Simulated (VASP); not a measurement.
# Ga2CuAs2 in VASP: single point with PBE+D3(BJ)

Aim: the single point of Ga2CuAs2 with PBE+D3(BJ).

Everything below comes from runs of VASP 6.6.1. Logs are shortened: lines on timing, memory, paths and dates and some standing lists are left out, and cuts for length are marked.

## (1) The cell of the first run

The cell holds a slab with vacuum, 5 atoms: a = 4.014 Å, b = 4.014 Å, c = 21.770 Å, α = 90.00°, β = 90.00°, γ = 90.00°.

## (2) Single point, PBE+D3(BJ), collinear spin

INCAR reads:

```
SYSTEM = Ga2CuAs2
ALGO = Normal
DIPOL = 0.5 0.5 0.336
EDIFF = 1E-6
ENCUT = 520
GGA = PE
IDIPOL = 3
ISIF = 2
ISMEAR = 0
ISPIN = 2
IVDW = 12
LASPH = .True.
LCHARG = .False.
LDIPOL = .True.
LMAXMIX = 4
LORBIT = 11
LREAL = .False.
LWAVE = .False.
MAGMOM = 0 0 0 0 1
NBANDS = 36
NELM = 150
PREC = Accurate
SIGMA = 0.05
```

KPOINTS reads:

```
k-points
0
Gamma
  7 7 1
  0 0 0
```

POSCAR reads:

```
Ga2CuAs2
1.0
    4.0137031116      0.0000000000      0.0000000000
    0.0000000000      4.0137031116      0.0000000000
    0.0000000000      0.0000000000     21.7700524439
As Ga Cu
2 2 1
Direct
    0.0000000000      0.5000000000      0.1837386479
    0.5000000000      0.0000000000      0.3197960118
    0.5000000000      0.5000000000      0.2489226132
    0.0000000000      0.0000000000      0.3844755297
    0.0000000000      0.2500000000      0.5406533803
```

Potentials or basis: VASP PAW PBE potentials, release 64 (As, Ga_d, Cu).

Run with:

```bash
$ cat potpaw_PBE.64/As/POTCAR potpaw_PBE.64/Ga_d/POTCAR potpaw_PBE.64/Cu/POTCAR > POTCAR
$ mpirun -np 1 vasp_std > vasp.out
```

OUTCAR:

```text
SYSTEM = Ga2CuAs2
   EDIFF = 1E-6
   ENCUT = 520
   GGA = PE
   ISIF = 2
   ISMEAR = 0
   ISPIN = 2
   IVDW = 12
   LASPH = .True.
   LORBIT = 11
   LREAL = .False.
   NELM = 150
   PREC = Accurate
 IVDW          = 12

 ion  position               nearest neighbor table
   1  0.000  0.500  0.184-   3 2.46   3 2.46
   2  0.500  0.000  0.320-   4 2.45   4 2.45   3 2.53   3 2.53
   3  0.500  0.500  0.249-   1 2.46   1 2.46   2 2.53   2 2.53
   4  0.000  0.000  0.384-   2 2.45   2 2.45
   5  0.000  0.250  0.541-

  LATTYP: Found a simple tetragonal cell.
 ALAT       =     4.0137031116
 C/A-ratio  =     5.4239319249

  Lattice vectors:

 A1 = (   4.0137031116,   0.0000000000,   0.0000000000)
 A2 = (   0.0000000000,   4.0137031116,   0.0000000000)
 A3 = (   0.0000000000,   0.0000000000,  21.7700524439)

Analysis of symmetry for initial positions (statically):
=====================================================================
 Subroutine PRICEL returns:
 Original cell was already a primitive cell.

 Routine SETGRP: Setting up the symmetry group for a
 simple tetragonal supercell.

 Subroutine GETGRP returns: Found  2 space group operations
 (whereof  2 operations were pure point group operations)
 out of a pool of 16 trial point group operations.

The static configuration has the point symmetry C_1h.

Analysis of symmetry for dynamics (positions and initial velocities):
=====================================================================
 Subroutine PRICEL returns:
 Original cell was already a primitive cell.

 Routine SETGRP: Setting up the symmetry group for a
 simple tetragonal supercell.

 Subroutine GETGRP returns: Found  2 space group operations
 (whereof  2 operations were pure point group operations)
 out of a pool of 16 trial point group operations.

The dynamic configuration has the point symmetry C_1h.

Analysis of structural, dynamic, and magnetic symmetry:
=====================================================================
 Subroutine PRICEL returns:
 Original cell was already a primitive cell.

 Routine SETGRP: Setting up the symmetry group for a
 simple tetragonal supercell.

 Subroutine GETGRP returns: Found  2 space group operations
 (whereof  2 operations were pure point group operations)
 out of a pool of 16 trial point group operations.

The overall configuration has the point symmetry C_1h.

 Subroutine INISYM returns: Found  2 space group operations
 (whereof  2 operations are pure point group operations),
 and found     1 'primitive' translations

----------------------------------------------------------------------------------------

                                     Primitive cell

  volume of cell :     350.7115

  direct lattice vectors                    reciprocal lattice vectors
     4.013703112  0.000000000  0.000000000     0.249146479  0.000000000  0.000000000
     0.000000000  4.013703112  0.000000000     0.000000000  0.249146479  0.000000000
     0.000000000  0.000000000 21.770052444     0.000000000  0.000000000  0.045934662

  length of vectors
     4.013703112  4.013703112 21.770052444     0.249146479  0.249146479  0.045934662

  position of ions in fractional coordinates (direct lattice)
     0.000000000  0.500000000  0.183738648
     0.500000000  0.000000000  0.319796012
     0.500000000  0.500000000  0.248922613
     0.000000000  0.000000000  0.384475530
     0.000000000  0.250000000  0.540653380

  ion indices of the primitive-cell ions
   primitive index   ion index
                 1           1
                 2           2
                 3           3
                 4           4
                 5           5

----------------------------------------------------------------------------------------

 KPOINTS: k-points

Automatic generation of k-mesh.
 Grid dimensions read from file:
 generate k-points for:    7    7    1

 Generating k-lattice:

[... 23 lines left out ...]
  0.428571  0.000000  0.000000      2.000000
[... 8 lines left out ...]
 -0.285714  0.428571  0.000000      4.000000
  0.428571  0.428571  0.000000      4.000000
   k-points           NKPTS =     16   k-points in BZ     NKDIM =     16   number of bands    NBANDS=     36
   number of dos      NEDOS =    301   number of ions     NIONS =      5
   total plane-waves  NPLWV = 145800
   dimension x,y,z NGX =    30 NGY =   30 NGZ =  162
   dimension x,y,z NGXF=    60 NGYF=   60 NGZF=  324
   ions per type =               2   2   1
   NGX,Y,Z   is equivalent  to a cutoff of  12.43, 12.43, 12.37 a.u.
   NGXF,Y,Z  is equivalent  to a cutoff of  24.85, 24.85, 24.74 a.u.
 SYSTEM =  Ga2CuAs2
   PREC   = accura    normal or accurate (medium, high low for compatibility)
   ISTART =      0    job   : 0-new  1-cont  2-samecut
   ICHARG =      2    charge: 1-file 2-atom 10-const
   ISPIN  =      2    spin polarized calculation?
   LNONCOLLINEAR =      F non collinear calculations
   LSORBIT =      F    spin-orbit coupling
   LASPH  =      T    aspherical Exc in radial PAW
   ENCUT  =  520.0 eV  38.22 Ry    6.18 a.u.   7.46  7.46 40.48*2*pi/ulx,y,z
   NELM   =    150;   NELMIN=  2; NELMDL= -5     # of ELM steps
   EDIFF  = 0.1E-05   stopping-criterion for ELM
   LREAL  =      F    real-space projection
   EDIFFG = 0.1E-04   stopping-criterion for IOM
   NSW    =      0    number of steps for IOM
   IBRION =     -1    ionic relax: 0-MD 1-quasi-New 2-CG
   NFREE  =      0    steps in history (QN), initial steepest desc. (CG)
   ISIF   =      2    stress and relaxation
   ISYM   =      2    0-nonsym 1-usesym 2-fastsym
   POTIM  = 0.5000    time-step for ionic-motion
   TEBEG  =    0.0;   TEEND  =   0.0 temperature during run
   PSTRESS=    0.0 pullay stress
   NELECT =      47.0000    total number of electrons
   NUPDOWN=      -1.0000    fix difference up-down
   EMIN   =  10.00;   EMAX   =-10.00  energy-range for DOS
   EFERMI =   0.00;   METHOD = LEGACY
   ISMEAR =     0;   SIGMA  =   0.05  broadening in eV -4-tet -1-fermi 0-gaus
   EFERMI_NEDOS =   21; number of points for ismear=-14 and -15
   IALGO  =     38    algorithm
   IMIX   =      4    mixing-type and parameters
     AMIX     =   0.40;   BMIX     =  1.00
     AMIX_MAG =   1.60;   BMIX_MAG =  1.00
  volume/ion in A,a.u.               =      70.14       473.34
  Fermi-wavevector in a.u.,A,eV,Ry     =   0.837769  1.583153  9.549336  0.701856
  Thomas-Fermi vector in A             =   1.951713
   LORBIT       =     11    0 simple, 1 ext, 2 COOP (PROOUT), +10 PAW based schemes
   GGA     = PE    functional components
   LHFCALC =     F    Hartree Fock is set to
   AEXX    =    0.0000 exact exchange contribution
   IVDW    =    12    specifies the selected vdW correction
   LEPSILON=     F    determine dielectric tensor
   LRPA    =     F    only Hartree local field effects (RPA)
 spin polarized calculation
 Gauss-broadening in eV      SIGMA  =   0.05
  energy-cutoff  :      520.00
  volume of cell :      350.71
 maximum number of plane-waves:      9521
 NGX is ok and might be reduce to    30

 dipolmoment           0.000000      0.000000      0.267167 electrons x Angstroem

 number of electron      47.0000023 magnetization       0.0980746

 dipolmoment           0.000000      0.000000     -0.103914 electrons x Angstroem

 Free energy of the ion-electron system (eV)
  ---------------------------------------------------
  ext. energy  EPLUGINS =         0.00000000
  ---------------------------------------------------
  free energy    TOTEN  =       -15.01802120 eV

  energy without entropy =      -15.01189810  energy(sigma->0) =      -15.01495965

 E-fermi :  -2.3205     XC(G=0):  -4.2137

 val. band max:       -2.3207472087   @ k =  -0.1429   0.4286   0.0000
 cond. band min:      -2.3110261679   @ k =   0.0000   0.1429   0.0000
 fundamental gap:      0.0097210408
 Fermi energy:        -2.3204652098

 spin component 1

 k-point     1 :       0.0000    0.0000    0.0000
  band No.  band energies     occupation
      1     -17.2408      1.00000
      2     -17.1561      1.00000
      3     -17.1311      1.00000
      4     -17.0971      1.00000
      5     -17.0743      1.00000
      6     -16.7104      1.00000
[... 597 lines left out ...]
     34       4.2980      0.00000
     35       4.4450      0.00000
 Fermi energy:        -2.3204652098

 spin component 2

 k-point     1 :       0.0000    0.0000    0.0000
  band No.  band energies     occupation
      1     -17.2396      1.00000
      2     -17.1544      1.00000
      3     -17.1305      1.00000
      4     -17.0955      1.00000
      5     -17.0726      1.00000
      6     -16.7101      1.00000
[... 597 lines left out ...]
     34       4.3116      0.00000
     35       4.4593      0.00000
 [bands above 35 left out]

------------------------ aborting loop because EDIFF is reached ----------------------------------------

 vacuum level on the upper side and lower side of the slab       (xc-potential included)        -0.638         0.528

 Edisp (eV)   -1.05392

 E8    (eV) :    -0.4831

  FORCE on cell =-STRESS in cart. coord.  units (eV):
  Direction    XX          YY          ZZ          XY          YZ          ZX
  --------------------------------------------------------------------------------------
  -------------------------------------------------------------------------------------
  Total      -1.60183    -3.63283    -3.62447     0.00000    -0.38489     0.00000
  in kB      -7.31772   -16.59610   -16.55791     0.00000    -1.75832     0.00000
  external pressure =      -13.49 kB  Pullay stress =        0.00 kB

 VOLUME and BASIS-vectors are now :
 -----------------------------------------------------------------------------
  energy-cutoff  :      520.00
  volume of cell :      350.71
      direct lattice vectors                 reciprocal lattice vectors
     4.013703112  0.000000000  0.000000000     0.249146479  0.000000000  0.000000000
     0.000000000  4.013703112  0.000000000     0.000000000  0.249146479  0.000000000
     0.000000000  0.000000000 21.770052444     0.000000000  0.000000000  0.045934662

 POSITION                                       TOTAL-FORCE (eV/Angst)
 -----------------------------------------------------------------------------------
      0.00000      2.00685      4.00000         0.000000     -0.029685      0.222406
      2.00685      0.00000      6.96198         0.000000     -0.127337      0.007092
      2.00685      2.00685      5.41906         0.000000      0.048948     -0.137884
      0.00000      0.00000      8.37005         0.000000      0.269854      0.799212
      0.00000      1.00343     11.77005         0.000000     -0.161780     -0.890827
 -----------------------------------------------------------------------------------
    total drift:                                0.000000      0.000095     -0.000070

  FREE ENERGIE OF THE ION-ELECTRON SYSTEM (eV)
  ---------------------------------------------------
  free  energy   TOTEN  =       -16.0719384935 eV

  energy  without entropy=      -16.0658153960  energy(sigma->0) =      -16.06887694

 vacuum level on the upper side and lower side of the slab         1.977         3.207

 total charge

# of ion       s       p       d       tot
------------------------------------------
    1        1.289   1.354   0.018   2.661
    2        1.240   1.521   0.030   2.791
    3        0.908   0.738   9.981  11.627
    4        1.022   0.523   9.951  11.497
    5        0.338   0.011   9.372   9.721
--------------------------------------------------
tot          4.798   4.148  29.351  38.296

 magnetization (x)

# of ion       s       p       d       tot
------------------------------------------
    1        0.001   0.020   0.000   0.020
    2        0.000   0.004   0.000   0.004
    3       -0.001  -0.000   0.000  -0.000
    4        0.001   0.005   0.000   0.006
    5        0.008   0.000   0.006   0.014
--------------------------------------------------
tot          0.009   0.029   0.007   0.044
```

Wall time 23 min (1 thread of Intel Xeon (Emerald Rapids), shared host); peak memory 0.69 GiB.

Results:

```yaml
Free_energy: -16.0719 eV
Largest_force: 0.905 eV/Å
Net_moment: 0.10 μB per cell
Valence_electrons_inside_the_program's_atomic_spheres: As 2.66, 2.79; Ga 11.63, 11.50; Cu 9.72
Dispersion_energy_per_atom: -0.211 eV
```

Forces in eV/Å, atoms in the order of the input:
```
As   0.000 -0.030  0.222
As   0.000 -0.127  0.007
Ga   0.000  0.049 -0.138
Ga   0.000  0.270  0.799
Cu   0.000 -0.162 -0.891
```
